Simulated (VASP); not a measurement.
# RuBrCl in VASP: notebook

Aim: see how the results for RuBrCl move with the level of theory and the settings. Levels: PBE, r2SCAN. Tasks: single point.

All numbers are computed with VASP 6.6.1; they aren't measurements. Logs are shortened: lines on timing, memory, paths and dates and some standing lists are left out, and cuts for length are marked.

### 1 The cell of the first run

The cell holds a slab with vacuum, 3 atoms: a = 3.524 Å, b = 3.524 Å, c = 30.414 Å, α = 90.00°, β = 90.00°, γ = 120.00°.

### 2 Single point, PBE

File INCAR:

```
SYSTEM = RuBrCl
PREC     = Accurate       ! precision mode
ENCUT    = 520            ! plane-wave cutoff, eV
EDIFF    = 1E-6           ! SCF threshold, eV
ISMEAR   = 0              ! smearing method
SIGMA    = 0.01           ! smearing width, eV
LREAL    = .FALSE.        ! projectors in reciprocal space
LASPH    = .TRUE.         ! aspherical terms in the spheres
NELM     = 100            ! most SCF steps
ALGO     = Normal         ! electronic algorithm
ISIF     = 2              ! what is computed and relaxed
LWAVE    = .FALSE.        ! write WAVECAR
LCHARG   = .TRUE.         ! write CHGCAR
LDIPOL   = .TRUE.       
IDIPOL   = 3            
DIPOL    = 0.5 0.5 0.296
GGA      = PE             ! functional
LELF     = .TRUE.         ! ELF
LVHAR    = .TRUE.       
LVACPOTAV= .TRUE.       
NBANDS   = 21             ! bands
```

File KPOINTS:

```
regular mesh
0
G
  12 12 1
  0 0 0
```

File POSCAR:

```
RuBrCl
1.0
    3.5244035084      0.0000000000      0.0000000000
   -1.7622017542      3.0522229715      0.0000000000
    0.0000000000      0.0000000000     30.4143633616
Ru Cl Br
1 1 1
Direct
    0.3333333333      0.6666666667      0.2900895818
    0.6666666667      0.3333333333      0.3493763032
    0.6666666667      0.3333333333      0.2482725720
```

Potentials or basis: VASP PAW PBE potentials, release 64 (Ru_pv, Cl, Br).

Started as:

```sh
$ cat potpaw_PBE.64/Ru_pv/POTCAR potpaw_PBE.64/Cl/POTCAR potpaw_PBE.64/Br/POTCAR > POTCAR
$ mpirun -np 1 vasp_std > vasp.out
```

OUTCAR:

```text
SYSTEM = RuBrCl
   PREC = Accurate
   ENCUT = 520
   EDIFF = 1E-6
   ISMEAR = 0
   LREAL = .FALSE.
   LASPH = .TRUE.
   NELM = 100
   ISIF = 2
   GGA = PE

 ion  position               nearest neighbor table
   1  0.333  0.667  0.290-   3 2.40   3 2.40   3 2.40   2 2.72   2 2.72   2 2.72
   2  0.667  0.333  0.349-   1 2.72   1 2.72   1 2.72
   3  0.667  0.333  0.248-   1 2.40   1 2.40   1 2.40

  LATTYP: Found a hexagonal cell.
 ALAT       =     3.5244035084
 C/A-ratio  =     8.6296484750

  Lattice vectors:

 A1 = (   3.5244035084,   0.0000000000,   0.0000000000)
 A2 = (  -1.7622017542,   3.0522229715,   0.0000000000)
 A3 = (   0.0000000000,   0.0000000000,  30.4143633616)

Analysis of symmetry for initial positions (statically):
=====================================================================
 Subroutine PRICEL returns:
 Original cell was already a primitive cell.

 Routine SETGRP: Setting up the symmetry group for a
 hexagonal supercell.

 Subroutine GETGRP returns: Found  6 space group operations
 (whereof  6 operations were pure point group operations)
 out of a pool of 24 trial point group operations.

The static configuration has the point symmetry C_3v.

Analysis of symmetry for dynamics (positions and initial velocities):
=====================================================================
 Subroutine PRICEL returns:
 Original cell was already a primitive cell.

 Routine SETGRP: Setting up the symmetry group for a
 hexagonal supercell.

 Subroutine GETGRP returns: Found  6 space group operations
 (whereof  6 operations were pure point group operations)
 out of a pool of 24 trial point group operations.

The dynamic configuration has the point symmetry C_3v.

 Subroutine INISYM returns: Found  6 space group operations
 (whereof  6 operations are pure point group operations),
 and found     1 'primitive' translations

----------------------------------------------------------------------------------------

                                     Primitive cell

  volume of cell :     327.1754

  direct lattice vectors                    reciprocal lattice vectors
     3.524403508  0.000000000  0.000000000     0.283735956  0.163815031  0.000000000
    -1.762201754  3.052222971  0.000000000     0.000000000  0.327630062  0.000000000
     0.000000000  0.000000000 30.414363362     0.000000000  0.000000000  0.032879202

  length of vectors
     3.524403508  3.524403508 30.414363362     0.327630062  0.327630062  0.032879202

  position of ions in fractional coordinates (direct lattice)
     0.333333333  0.666666667  0.290089582
     0.666666667  0.333333333  0.349376303
     0.666666667  0.333333333  0.248272572

  ion indices of the primitive-cell ions
   primitive index   ion index
                 1           1
                 2           2
                 3           3

----------------------------------------------------------------------------------------

 KPOINTS: regular mesh

Automatic generation of k-mesh.
 Grid dimensions read from file:
 generate k-points for:   12   12    1

 Generating k-lattice:

  Cartesian coordinates                     Fractional coordinates (reciprocal lattice)
     0.023644663  0.013651253  0.000000000     0.083333333 -0.000000000  0.000000000
     0.000000000  0.027302505  0.000000000     0.000000000  0.083333333  0.000000000
     0.000000000  0.000000000  0.032879202     0.000000000  0.000000000  1.000000000

  Length of vectors
     0.027302505  0.027302505  0.032879202

  Shift w.r.t. Gamma in fractional coordinates (k-lattice)
     0.000000000  0.000000000  0.000000000

 Subroutine IBZKPT returns following result:
 ===========================================

 Found     19 irreducible k-points:

 Following reciprocal coordinates:
            Coordinates               Weight
  0.000000  0.000000  0.000000      1.000000
  0.083333 -0.000000  0.000000      6.000000
  0.166667  0.000000  0.000000      6.000000
  0.250000 -0.000000  0.000000      6.000000
  0.333333  0.000000  0.000000      6.000000
  0.416667  0.000000  0.000000      6.000000
[... 11 lines left out ...]
  0.333333  0.250000  0.000000     12.000000
  0.333333  0.333333  0.000000      2.000000
   k-points           NKPTS =     19   k-points in BZ     NKDIM =     19   number of bands    NBANDS=     21
   number of dos      NEDOS =    301   number of ions     NIONS =      3
   total plane-waves  NPLWV = 188160
   dimension x,y,z NGX =    28 NGY =   28 NGZ =  240
   dimension x,y,z NGXF=    56 NGYF=   56 NGZF=  480
   ions per type =               1   1   1
   NGX,Y,Z   is equivalent  to a cutoff of  13.21, 13.21, 13.12 a.u.
   NGXF,Y,Z  is equivalent  to a cutoff of  26.42, 26.42, 26.24 a.u.
 SYSTEM =  RuBrCl
   PREC   = accura    normal or accurate (medium, high low for compatibility)
   ISTART =      0    job   : 0-new  1-cont  2-samecut
   ICHARG =      2    charge: 1-file 2-atom 10-const
   ISPIN  =      1    spin polarized calculation?
   LNONCOLLINEAR =      F non collinear calculations
   LSORBIT =      F    spin-orbit coupling
   LASPH  =      T    aspherical Exc in radial PAW
   ENCUT  =  520.0 eV  38.22 Ry    6.18 a.u.   6.55  6.55 56.55*2*pi/ulx,y,z
   NELM   =    100;   NELMIN=  2; NELMDL= -5     # of ELM steps
   EDIFF  = 0.1E-05   stopping-criterion for ELM
   LREAL  =      F    real-space projection
   EDIFFG = 0.1E-04   stopping-criterion for IOM
   NSW    =      0    number of steps for IOM
   IBRION =     -1    ionic relax: 0-MD 1-quasi-New 2-CG
   NFREE  =      0    steps in history (QN), initial steepest desc. (CG)
   ISIF   =      2    stress and relaxation
   ISYM   =      2    0-nonsym 1-usesym 2-fastsym
   POTIM  = 0.5000    time-step for ionic-motion
   TEBEG  =    0.0;   TEEND  =   0.0 temperature during run
   PSTRESS=    0.0 pullay stress
   NELECT =      28.0000    total number of electrons
   NUPDOWN=      -1.0000    fix difference up-down
   EMIN   =  10.00;   EMAX   =-10.00  energy-range for DOS
   EFERMI =   0.00;   METHOD = LEGACY
   ISMEAR =     0;   SIGMA  =   0.01  broadening in eV -4-tet -1-fermi 0-gaus
   EFERMI_NEDOS =   21; number of points for ismear=-14 and -15
   IALGO  =     38    algorithm
   IMIX   =      4    mixing-type and parameters
     AMIX     =   0.40;   BMIX     =  1.00
     AMIX_MAG =   1.60;   BMIX_MAG =  1.00
  volume/ion in A,a.u.               =     109.06       735.96
  Fermi-wavevector in a.u.,A,eV,Ry     =   0.721441  1.363325  7.081515  0.520477
  Thomas-Fermi vector in A             =   1.811149
   LORBIT       =      0    0 simple, 1 ext, 2 COOP (PROOUT), +10 PAW based schemes
   GGA     = PE    functional components
   LHFCALC =     F    Hartree Fock is set to
   AEXX    =    0.0000 exact exchange contribution
   IVDW    =     0    specifies the selected vdW correction
   LEPSILON=     F    determine dielectric tensor
   LRPA    =     F    only Hartree local field effects (RPA)
 non-spin polarized calculation
 Gauss-broadening in eV      SIGMA  =   0.01
  energy-cutoff  :      520.00
  volume of cell :      327.18
 maximum number of plane-waves:      8921
 NGX is ok and might be reduce to    28
   NGX = 13   NGY = 13   NGZ =113

 dipolmoment           0.000000      0.000000     -0.000001 electrons x Angstroem

 number of electron      27.9999998 magnetization

 dipolmoment           0.000000      0.000000      0.172866 electrons x Angstroem

 Free energy of the ion-electron system (eV)
  ---------------------------------------------------
  ext. energy  EPLUGINS =         0.00000000
  ---------------------------------------------------
  free energy    TOTEN  =       -11.87207613 eV

  energy without entropy =      -11.87207613  energy(sigma->0) =      -11.87207613

 E-fermi :  -2.7843     XC(G=0):  -2.3252

 val. band max:       -2.8550017533   @ k =   0.3333   0.3333   0.0000
 cond. band min:      -2.4529860204   @ k =   0.1667   0.0833   0.0000
 fundamental gap:      0.4020157329
 Fermi energy:        -2.7842808724

 k-point     1 :       0.0000    0.0000    0.0000
  band No.  band energies     occupation
      1     -45.7214      2.00000
      2     -45.4651      2.00000
      3     -45.4651      2.00000
      4     -20.8447      2.00000
      5     -18.0106      2.00000
      6      -9.7885      2.00000
[... 13 lines left out ...]
     20       1.7332      0.00000
     21       2.5474      0.00000

 k-point     2 :       0.0833   -0.0000    0.0000
  band No.  band energies     occupation
      1     -45.7207      2.00000
      2     -45.4689      2.00000
      3     -45.4660      2.00000
      4     -20.8070      2.00000
      5     -17.9837      2.00000
      6      -9.7259      2.00000
[... 13 lines left out ...]
     20       1.8484      0.00000
     21       2.7823      0.00000

 k-point     3 :       0.1667    0.0000    0.0000
  band No.  band energies     occupation
      1     -45.7190      2.00000
      2     -45.4790      2.00000
      3     -45.4684      2.00000
      4     -20.7021      2.00000
      5     -17.9082      2.00000
      6      -9.5715      2.00000
[... 13 lines left out ...]
     20       2.1876      0.00000
     21       3.2117      0.00000

 k-point     4 :       0.2500   -0.0000    0.0000
  band No.  band energies     occupation
      1     -45.7166      2.00000
      2     -45.4929      2.00000
      3     -45.4717      2.00000
      4     -20.5544      2.00000
      5     -17.8004      2.00000
      6      -9.5887      2.00000
[... 13 lines left out ...]
     20       2.6892      0.00000
     21       3.4864      0.00000

 k-point     5 :       0.3333    0.0000    0.0000
  band No.  band energies     occupation
      1     -45.7141      2.00000
      2     -45.5068      2.00000
      3     -45.4749      2.00000
      4     -20.4011      2.00000
      5     -17.6866      2.00000
      6      -9.9616      2.00000
[... 13 lines left out ...]
     20       3.0471      0.00000
     21       3.6180      0.00000

 k-point     6 :       0.4167    0.0000    0.0000
  band No.  band energies     occupation
      1     -45.7123      2.00000
      2     -45.5170      2.00000
      3     -45.4773      2.00000
      4     -20.2849      2.00000
      5     -17.5989      2.00000
      6     -10.2590      2.00000
[... 13 lines left out ...]
     20       3.6385      0.00000
     21       4.2893      0.00000

 k-point     7 :       0.5000   -0.0000    0.0000
  band No.  band energies     occupation
      1     -45.7116      2.00000
      2     -45.5207      2.00000
      3     -45.4782      2.00000
      4     -20.2415      2.00000
      5     -17.5658      2.00000
      6     -10.3671      2.00000
[... 13 lines left out ...]
     20       4.1709      0.00000
     21       4.6012      0.00000
[... 171 lines left out ...]
      1     -45.7117      2.00000
      2     -45.5140      2.00000
      3     -45.4850      2.00000
      4     -20.2440      2.00000
      5     -17.5666      2.00000
      6     -10.1210      2.00000
[... 13 lines left out ...]
     20       3.9968      0.00000
     21       4.2489      0.00000

 k-point    16 :       0.4167    0.1667    0.0000
  band No.  band energies     occupation
      1     -45.7111      2.00000
      2     -45.5165      2.00000
      3     -45.4864      2.00000
      4     -20.2065      2.00000
      5     -17.5376      2.00000
      6     -10.1918      2.00000
[... 13 lines left out ...]
     20       4.2434      0.00000
     21       4.6928      0.00000

 k-point    17 :       0.2500    0.2500    0.0000
  band No.  band energies     occupation
      1     -45.7117      2.00000
      2     -45.5109      2.00000
      3     -45.4881      2.00000
      4     -20.2449      2.00000
      5     -17.5668      2.00000
      6     -10.0090      2.00000
[... 13 lines left out ...]
     20       3.7845      0.00000
     21       4.4857      0.00000

 k-point    18 :       0.3333    0.2500    0.0000
  band No.  band energies     occupation
      1     -45.7108      2.00000
      2     -45.5120      2.00000
      3     -45.4932      2.00000
      4     -20.1862      2.00000
      5     -17.5212      2.00000
      6     -10.0278      2.00000
[... 13 lines left out ...]
     20       4.7088      0.00000
     21       4.8987      0.00000

 k-point    19 :       0.3333    0.3333    0.0000
  band No.  band energies     occupation
      1     -45.7104      2.00000
      2     -45.5092      2.00000
      3     -45.4984      2.00000
      4     -20.1650      2.00000
      5     -17.5044      2.00000
      6      -9.9406      2.00000
[... 13 lines left out ...]
     20       4.8184      0.00000
     21       5.2224      0.00000

------------------------ aborting loop because EDIFF is reached ----------------------------------------

  FORCE on cell =-STRESS in cart. coord.  units (eV):
  Direction    XX          YY          ZZ          XY          YZ          ZX
  --------------------------------------------------------------------------------------
  -------------------------------------------------------------------------------------
  Total        0.4512462      0.4512462      0.2066397      0.0000000      0.0000000      0.0000000
  in kB        2.2097518      2.2097518      1.0119142      0.0000000      0.0000000      0.0000000
  external PRESSURE =       1.8104726 kB  Pullay stress =       0.0000000 kB

 VOLUME and BASIS-vectors are now :
 -----------------------------------------------------------------------------
  energy-cutoff  :      520.00
  volume of cell :      327.18
      direct lattice vectors                 reciprocal lattice vectors
     3.524403508  0.000000000  0.000000000     0.283735956  0.163815031  0.000000000
    -1.762201754  3.052222971  0.000000000     0.000000000  0.327630062  0.000000000
     0.000000000  0.000000000 30.414363362     0.000000000  0.000000000  0.032879202

 POSITION                                       TOTAL-FORCE (eV/Angst)
 -----------------------------------------------------------------------------------
     -0.00000      2.03482      8.82289         0.000000     -0.000000     -0.138632
      1.76220      1.01741     10.62606         0.000000      0.000000      0.129311
      1.76220      1.01741      7.55105        -0.000000      0.000000      0.009321
 -----------------------------------------------------------------------------------
    total drift:                               -0.000000      0.000000     -0.000395

  FREE ENERGIE OF THE ION-ELECTRON SYSTEM (eV)
  ---------------------------------------------------
  free  energy   TOTEN  =       -11.8720761344 eV

  energy  without entropy=      -11.8720761344  energy(sigma->0) =      -11.87207613

 vacuum level on the upper side and lower side of the slab         3.441         0.534
```

Wall time 3.8 min (1 thread of Intel Xeon Platinum 8259CL at 2.50GHz (Skylake/Cascade Lake), shared host); peak memory 0.51 GiB.

Results:

```
Free energy            : -11.8721 eV
Largest force          : 0.139 eV/Å
Band gap on the k mesh : 0.40 eV (least direct gap 0.67 eV)
```

Forces in eV/Å, atoms in the order of the input:
```
Ru   0.000  0.000 -0.139
Cl   0.000  0.000  0.129
Br   0.000  0.000  0.009
```

Caveat: semilocal functionals underestimate gaps, and a narrow one can read as zero.

### 3 Single point, r2SCAN

POSCAR is that of step 2.

File INCAR.step1:

```
PREC = Accurate
ENCUT = 520
ISMEAR = 0
SIGMA = 0.01
LREAL = F
LASPH = T
NELM = 100
LDIPOL = T
IDIPOL = 3
DIPOL = 0.5 0.5 0.296
NBANDS = 21
GGA = PE
ALGO = Normal
EDIFF = 1E-4
LWAVE = T
LCHARG = F
```

File INCAR.step2:

```
PREC = Accurate
ENCUT = 520
EDIFF = 1E-6
ISMEAR = 0
SIGMA = 0.01
LREAL = F
LASPH = T
NELM = 100
ALGO = Normal
ISIF = 2
LWAVE = F
LCHARG = F
LDIPOL = T
IDIPOL = 3
DIPOL = 0.5 0.5 0.296
METAGGA = R2SCAN
LMIXTAU = T
NBANDS = 21
ISTART = 1
```

File KPOINTS:

```
regular mesh
0
Gamma
  12 12 1
```

Potentials or basis: VASP PAW PBE potentials, release 64 (Ru_pv, Cl, Br).

Started as:

```sh
$ cat potpaw_PBE.64/Ru_pv/POTCAR potpaw_PBE.64/Cl/POTCAR potpaw_PBE.64/Br/POTCAR > POTCAR
$ cp INCAR.step1 INCAR
$ mpirun -np 1 vasp_std > vasp.out
$ cp INCAR.step2 INCAR
$ mpirun -np 1 vasp_std > vasp.out
```

It took 15 min on 1 thread of Intel Xeon Platinum 8259CL at 2.50GHz (Skylake/Cascade Lake), shared host; peak memory 0.57 GiB.

It converged, with:

```yaml
Free_energy: -44.2887 eV
Largest_force: 0.028 eV/Å
Band_gap_on_the_k_mesh: 0.62 eV (least direct gap 0.88 eV)
```

Forces on the atoms (eV/Å):
```
Ru   0.000  0.000  0.019
Cl   0.000  0.000  0.008
Br   0.000  0.000 -0.028
```

Levels at points of the mesh, in eV from the valence-band top:
```
           k point  band 12  band 13  band 14  band 15  band 16  band 17
(0.00, 0.00, 0.00)    -1.18    -0.55    -0.55     0.85     0.85     3.06
(0.50, 0.00, 0.00)    -1.95    -0.62    -0.57     0.67     1.13     4.78
```

Caveat: semilocal functionals underestimate gaps, and a narrow one can read as zero; the PAW data sets were made with another functional, which shifts forces and pressure a little.
